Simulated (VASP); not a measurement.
Wanted: the native input for a VASP 6.6.1 run.

```yaml
Task: single point
Functional: PBE
Potentials_or_basis: VASP PAW PBE potentials, release 64 (O, Li_sv)
Cutoff: 750 eV
k_mesh: 10 × 10 × 10
Occupations: gaussian, width 0.02 eV
Spin: no spin polarisation
Dipole_correction: no
Further_INCAR_settings: ALGO = Normal; EDIFF = 1e-06; NBANDS = 13
```

The structure of Li2O lies in POSCAR:

```
Li2O
1.0
    0.0000000000      2.3268543819      2.3268543819
    2.3268543819      0.0000000000      2.3268543819
    2.3268543819      2.3268543819      0.0000000000
O Li
1 2
Direct
    0.0000000000      0.0000000000      0.0000000000
    0.2500000000      0.2500000000      0.2500000000
    0.7500000000      0.7500000000      0.7500000000
```

The input as run:

INCAR

```
SYSTEM = Li2O
ALGO = Normal ; EDIFF = 1E-6
ENCUT = 750 ; GGA = PE
GGA_COMPAT = .FALSE. ; ISIF = 2
ISMEAR = 0 ; LASPH = .TRUE.
LCHARG = .TRUE. ; LELF = .TRUE.
LREAL = .FALSE. ; LVHAR = .TRUE.
LWAVE = .FALSE. ; NBANDS = 13
NELM = 120 ; PREC = Accurate
SIGMA = 0.02
```

KPOINTS

```
k-points
0
G
  10 10 10
  0 0 0
```

Potentials or basis: VASP PAW PBE potentials, release 64 (O, Li_sv).

Command:

```sh
$ cat potpaw_PBE.64/O/POTCAR potpaw_PBE.64/Li_sv/POTCAR > POTCAR
$ mpirun -np 1 vasp_std > vasp.out
```

Results of the run:

```json
{
 "Pressure": "-1.7 GPa",
 "Band gap on the k mesh": "4.94 eV, indirect (least direct gap 5.11 eV)"
}
```

Run time: 27 s on 1 thread of Intel Xeon 6975P-C, on a shared host, peak memory 0.17 GiB.
